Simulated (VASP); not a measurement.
# InP (F-43m) in VASP: single point with PBE

Aim: the single point of InP with PBE.

Everything below comes from runs of VASP 6.6.1. Logs are shortened: lines on timing, memory, paths and dates and some standing lists are left out, and cuts for length are marked.

**1. The cell of the first run**

It takes space group F-43m (No. 216, cubic). The conventional cell has a = 5.960 Å, b = 5.960 Å, c = 5.960 Å, α = 90.00°, β = 90.00°, γ = 90.00°. In (site symmetry -43m) has 4 P at 2.58 Å within 3.4 Å. P (site symmetry -43m) has 4 In at 2.58 Å within 3.4 Å.

**2. Single point, PBE**

The input, INCAR:

```
ALGO = Normal
EDIFF = 1E-6
ENCUT = 500
GGA = PE
GGA_COMPAT = F
ISIF = 2
ISMEAR = 0
LASPH = T
LCHARG = T
LELF = T
LREAL = F
LVHAR = T
LWAVE = F
NBANDS = 16
NELM = 120
PREC = Accurate
SIGMA = 0.02
```

The input, KPOINTS:

```
k-points
0
Gamma
  10 10 10
```

The input, POSCAR:

```
InP
1.0
    0.0000000000      2.9799785080      2.9799785080
    2.9799785080      0.0000000000      2.9799785080
    2.9799785080      2.9799785080      0.0000000000
In P
1 1
Direct
    0.0000000000      0.0000000000      0.0000000000
    0.2500000000      0.2500000000      0.2500000000
```

Potentials or basis: VASP PAW PBE potentials, release 64 (In_d, P).

Launch:

```sh
cat potpaw_PBE.64/In_d/POTCAR potpaw_PBE.64/P/POTCAR > POTCAR
mpirun -np 1 vasp_std > vasp.out
```

OUTCAR:

```text
EDIFF = 1E-6
   ENCUT = 500
   GGA = PE
   ISIF = 2
   ISMEAR = 0
   LASPH = T
   LREAL = F
   NELM = 120
   PREC = Accurate

 ion  position               nearest neighbor table
   1  0.000  0.000  0.000-   2 2.58   2 2.58   2 2.58   2 2.58
   2  0.250  0.250  0.250-   1 2.58   1 2.58   1 2.58   1 2.58

  LATTYP: Found a face centered cubic cell.
 ALAT       =     5.9599570160

  Lattice vectors:

 A1 = (   0.0000000000,   2.9799785080,   2.9799785080)
 A2 = (   2.9799785080,   0.0000000000,   2.9799785080)
 A3 = (   2.9799785080,   2.9799785080,   0.0000000000)

Analysis of symmetry for initial positions (statically):
=====================================================================
 Subroutine PRICEL returns:
 Original cell was already a primitive cell.

 Routine SETGRP: Setting up the symmetry group for a
 face centered cubic supercell.

 Subroutine GETGRP returns: Found 24 space group operations
 (whereof 24 operations were pure point group operations)
 out of a pool of 48 trial point group operations.

The static configuration has the point symmetry T_d .

Analysis of symmetry for dynamics (positions and initial velocities):
=====================================================================
 Subroutine PRICEL returns:
 Original cell was already a primitive cell.

 Routine SETGRP: Setting up the symmetry group for a
 face centered cubic supercell.

 Subroutine GETGRP returns: Found 24 space group operations
 (whereof 24 operations were pure point group operations)
 out of a pool of 48 trial point group operations.

The dynamic configuration has the point symmetry T_d .

 Subroutine INISYM returns: Found 24 space group operations
 (whereof 24 operations are pure point group operations),
 and found     1 'primitive' translations

----------------------------------------------------------------------------------------

                                     Primitive cell

  volume of cell :      52.9260

  direct lattice vectors                    reciprocal lattice vectors
     0.000000000  2.979978508  2.979978508    -0.167786445  0.167786445  0.167786445
     2.979978508  0.000000000  2.979978508     0.167786445 -0.167786445  0.167786445
     2.979978508  2.979978508  0.000000000     0.167786445  0.167786445 -0.167786445

  length of vectors
     4.214326022  4.214326022  4.214326022     0.290614648  0.290614648  0.290614648

  position of ions in fractional coordinates (direct lattice)
     0.000000000  0.000000000  0.000000000
     0.250000000  0.250000000  0.250000000

  ion indices of the primitive-cell ions
   primitive index   ion index
                 1           1
                 2           2

----------------------------------------------------------------------------------------

 KPOINTS: k-points

Automatic generation of k-mesh.
 Grid dimensions read from file:
 generate k-points for:   10   10   10

 Generating k-lattice:

  Cartesian coordinates                     Fractional coordinates (reciprocal lattice)
    -0.016778644  0.016778644  0.016778644     0.100000000  0.000000000  0.000000000
     0.016778644 -0.016778644  0.016778644     0.000000000  0.100000000  0.000000000
     0.016778644  0.016778644 -0.016778644     0.000000000  0.000000000  0.100000000

  Length of vectors
     0.029061465  0.029061465  0.029061465

  Shift w.r.t. Gamma in fractional coordinates (k-lattice)
     0.000000000  0.000000000  0.000000000

 Subroutine IBZKPT returns following result:
 ===========================================

 Found     47 irreducible k-points:

 Following reciprocal coordinates:
            Coordinates               Weight
  0.000000  0.000000  0.000000      1.000000
  0.100000  0.000000  0.000000      8.000000
  0.200000  0.000000  0.000000      8.000000
  0.300000  0.000000  0.000000      8.000000
  0.400000  0.000000  0.000000      8.000000
  0.500000  0.000000  0.000000      4.000000
[... 16 lines left out ...]
  0.300000  0.300000  0.000000      6.000000
  0.400000  0.300000  0.000000     24.000000
 [... further k-points ...]
   k-points           NKPTS =     47   k-points in BZ     NKDIM =     47   number of bands    NBANDS=     16
   number of dos      NEDOS =    301   number of ions     NIONS =      2
   total plane-waves  NPLWV =  32768
   dimension x,y,z NGX =    32 NGY =   32 NGZ =   32
   dimension x,y,z NGXF=    64 NGYF=   64 NGZF=   64
   ions per type =               1   1
   NGX,Y,Z   is equivalent  to a cutoff of  12.62, 12.62, 12.62 a.u.
   NGXF,Y,Z  is equivalent  to a cutoff of  25.25, 25.25, 25.25 a.u.
 SYSTEM =  unknown system
   PREC   = accura    normal or accurate (medium, high low for compatibility)
   ISTART =      0    job   : 0-new  1-cont  2-samecut
   ICHARG =      2    charge: 1-file 2-atom 10-const
   ISPIN  =      1    spin polarized calculation?
   LNONCOLLINEAR =      F non collinear calculations
   LSORBIT =      F    spin-orbit coupling
   LASPH  =      T    aspherical Exc in radial PAW
   ENCUT  =  500.0 eV  36.75 Ry    6.06 a.u.   7.68  7.68  7.68*2*pi/ulx,y,z
   NELM   =    120;   NELMIN=  2; NELMDL= -5     # of ELM steps
   EDIFF  = 0.1E-05   stopping-criterion for ELM
   LREAL  =      F    real-space projection
   EDIFFG = 0.1E-04   stopping-criterion for IOM
   NSW    =      0    number of steps for IOM
   IBRION =     -1    ionic relax: 0-MD 1-quasi-New 2-CG
   NFREE  =      0    steps in history (QN), initial steepest desc. (CG)
   ISIF   =      2    stress and relaxation
   ISYM   =      2    0-nonsym 1-usesym 2-fastsym
   POTIM  = 0.5000    time-step for ionic-motion
   TEBEG  =    0.0;   TEEND  =   0.0 temperature during run
   PSTRESS=    0.0 pullay stress
   NELECT =      18.0000    total number of electrons
   NUPDOWN=      -1.0000    fix difference up-down
   EMIN   =  10.00;   EMAX   =-10.00  energy-range for DOS
   EFERMI =   0.00;   METHOD = LEGACY
   ISMEAR =     0;   SIGMA  =   0.02  broadening in eV -4-tet -1-fermi 0-gaus
   EFERMI_NEDOS =   21; number of points for ismear=-14 and -15
   IALGO  =     38    algorithm
   IMIX   =      4    mixing-type and parameters
     AMIX     =   0.40;   BMIX     =  1.00
     AMIX_MAG =   1.60;   BMIX_MAG =  1.00
  volume/ion in A,a.u.               =      26.46       178.58
  Fermi-wavevector in a.u.,A,eV,Ry     =   1.142727  2.159441 17.766832  1.305825
  Thomas-Fermi vector in A             =   2.279424
   LORBIT       =      0    0 simple, 1 ext, 2 COOP (PROOUT), +10 PAW based schemes
   GGA     = PE    functional components
   LHFCALC =     F    Hartree Fock is set to
   AEXX    =    0.0000 exact exchange contribution
   IVDW    =     0    specifies the selected vdW correction
   LEPSILON=     F    determine dielectric tensor
   LRPA    =     F    only Hartree local field effects (RPA)
 non-spin polarized calculation
 Gauss-broadening in eV      SIGMA  =   0.02
  energy-cutoff  :      500.00
  volume of cell :       52.93
 maximum number of plane-waves:      1363
   NGX = 15   NGY = 15   NGZ = 15

 number of electron      18.0000005 magnetization

 Free energy of the ion-electron system (eV)
  ---------------------------------------------------
  ext. energy  EPLUGINS =         0.00000000
  ---------------------------------------------------
  free energy    TOTEN  =        -8.40804463 eV

  energy without entropy =       -8.40804463  energy(sigma->0) =       -8.40804463

 E-fermi :   4.8019     XC(G=0):  -9.0626

 val. band max:        4.6535329295   @ k =   0.0000   0.0000   0.0000
 cond. band min:       5.0915813646   @ k =   0.0000   0.0000   0.0000
 fundamental gap:      0.4380484351
 Fermi energy:         4.8018910869

 k-point     1 :       0.0000    0.0000    0.0000
  band No.  band energies     occupation
      1      -9.4405      2.00000
      2      -9.4405      2.00000
      3      -9.4405      2.00000
      4      -9.3120      2.00000
      5      -9.3120      2.00000
      6      -6.5316      2.00000
[... 8 lines left out ...]
     15      14.0224      0.00000
     16      14.0224      0.00000

 k-point     2 :       0.1000    0.0000    0.0000
  band No.  band energies     occupation
      1      -9.4503      2.00000
      2      -9.4363      2.00000
      3      -9.4363      2.00000
      4      -9.3119      2.00000
      5      -9.3119      2.00000
      6      -6.4257      2.00000
[... 8 lines left out ...]
     15      13.5593      0.00000
     16      13.5593      0.00000

 k-point     3 :       0.2000    0.0000    0.0000
  band No.  band energies     occupation
      1      -9.4755      2.00000
      2      -9.4263      2.00000
      3      -9.4263      2.00000
      4      -9.3110      2.00000
      5      -9.3110      2.00000
      6      -6.1219      2.00000
[... 8 lines left out ...]
     15      13.1572      0.00000
     16      13.9022      0.00000

 k-point     4 :       0.3000    0.0000    0.0000
  band No.  band energies     occupation
      1      -9.5054      2.00000
      2      -9.4160      2.00000
      3      -9.4160      2.00000
      4      -9.3077      2.00000
      5      -9.3077      2.00000
      6      -5.6699      2.00000
[... 8 lines left out ...]
     15      13.4261      0.00000
     16      13.5014      0.00000
[... 324 lines left out ...]
 k-point    22 :      -0.2000    0.2000    0.0000
  band No.  band energies     occupation
      1      -9.5145      2.00000
      2      -9.4092      2.00000
      3      -9.4076      2.00000
      4      -9.3157      2.00000
      5      -9.3047      2.00000
      6      -5.5158      2.00000
[... 8 lines left out ...]
     15      14.7248      0.00000
     16      15.7328      0.00000

 k-point    23 :       0.3000    0.3000    0.0000
  band No.  band energies     occupation
      1      -9.5481      2.00000
      2      -9.3839      2.00000
      3      -9.3839      2.00000
      4      -9.3374      2.00000
      5      -9.2927      2.00000
      6      -5.3788      2.00000
[... 8 lines left out ...]
     15      14.7803      0.00000
     16      17.2388      0.00000

 k-point    24 :       0.4000    0.3000    0.0000
  band No.  band energies     occupation
      1      -9.5647      2.00000
      2      -9.3762      2.00000
      3      -9.3734      2.00000
      4      -9.3402      2.00000
      5      -9.2896      2.00000
      6      -4.9989      2.00000
[... 8 lines left out ...]
     15      15.1832      0.00000
     16      17.0886      0.00000

 [... further k-points ...]

------------------------ aborting loop because EDIFF is reached ----------------------------------------

  FORCE on cell =-STRESS in cart. coord.  units (eV):
  Direction    XX          YY          ZZ          XY          YZ          ZX
  --------------------------------------------------------------------------------------
  -------------------------------------------------------------------------------------
  Total       -0.0206723     -0.0206723     -0.0206723      0.0000000      0.0000000     -0.0000000
  in kB       -0.6257928     -0.6257928     -0.6257928      0.0000000      0.0000000     -0.0000000
  external PRESSURE =      -0.6257928 kB  Pullay stress =       0.0000000 kB

 VOLUME and BASIS-vectors are now :
 -----------------------------------------------------------------------------
  energy-cutoff  :      500.00
  volume of cell :       52.93
      direct lattice vectors                 reciprocal lattice vectors
     0.000000000  2.979978508  2.979978508    -0.167786445  0.167786445  0.167786445
     2.979978508  0.000000000  2.979978508     0.167786445 -0.167786445  0.167786445
     2.979978508  2.979978508  0.000000000     0.167786445  0.167786445 -0.167786445

 POSITION                                       TOTAL-FORCE (eV/Angst)
 -----------------------------------------------------------------------------------
      0.00000      0.00000      0.00000         0.000000     -0.000000      0.000000
      1.48999      1.48999      1.48999        -0.000000      0.000000      0.000000
 -----------------------------------------------------------------------------------
    total drift:                               -0.000000     -0.000000     -0.000000

  FREE ENERGIE OF THE ION-ELECTRON SYSTEM (eV)
  ---------------------------------------------------
  free  energy   TOTEN  =        -8.4080446293 eV

  energy  without entropy=       -8.4080446293  energy(sigma->0) =       -8.40804463
```

It took 25 s on 1 thread of Intel Xeon 8481C, shared host; peak memory 0.19 GiB.

What came out:

| Property | Result |
| --- | --- |
| Free energy | -8.4080 eV |
| Pressure | -0.1 GPa |
| Band gap on the k mesh | 0.44 eV |

Levels at points of the mesh, in eV from the valence-band top:
```tsv
k point	band 5	band 6	band 7	band 8	band 9	band 10	band 11	band 12	band 13	band 14
(0.00, 0.00, 0.00)	-13.97	-11.19	0.00	0.00	0.00	0.44	4.09	4.09	4.09	8.35
(0.50, 0.00, 0.00)	-13.95	-9.62	-5.47	-0.90	-0.90	1.38	4.80	4.80	6.99	9.26
(0.50, 0.50, 0.00)	-13.94	-9.02	-5.54	-2.16	-2.16	1.85	2.26	8.91	9.26	9.26
```

Caveat: semilocal functionals underestimate gaps, and a narrow one can read as zero; spin-orbit coupling is left out, which moves the levels of the heavy elements.
